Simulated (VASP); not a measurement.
Input of a VASP 6.6.1 run:

File INCAR:

```
SYSTEM = InP
PREC = Accurate
ENCUT = 500
EDIFF = 1E-6
ISMEAR = 0
SIGMA = 0.05
LREAL = .FALSE.
LASPH = .TRUE.
NELM = 120
ALGO = Normal
ISIF = 2
LWAVE = .FALSE.
LCHARG = .FALSE.
GGA = PE
NBANDS = 16
GGA_COMPAT = .FALSE.
```

File KPOINTS:

```
regular mesh
0
G
  6 6 6
  0 0 0
```

Contents of POSCAR:

```
InP
1.0
    0.0000000000      2.9531466269      2.9531466269
    2.9531466269      0.0000000000      2.9531466269
    2.9531466269      2.9531466269      0.0000000000
In P
1 1
Direct
    0.0000000000      0.0000000000      0.0000000000
    0.2500000000      0.2500000000      0.2500000000
```

Potentials or basis: VASP PAW PBE potentials, release 64 (In_d, P).

Command:

```bash
$ cat potpaw_PBE.64/In_d/POTCAR potpaw_PBE.64/P/POTCAR > POTCAR
$ mpirun -np 1 vasp_std > vasp.out
```

Task: What does it give for the band gap on the k mesh?

Result: 0.58 eV.

Task: What does it give for the pressure?

Result: 1.6 GPa.

Caveat: semilocal functionals underestimate gaps, and a narrow one can read as zero; spin-orbit coupling is left out, which moves the levels of the heavy elements.

Timing: the PBE single point behind this (2 atoms in its input) needed 9.7 s on one MPI rank of Intel Xeon 8481C. The host was shared with other jobs.
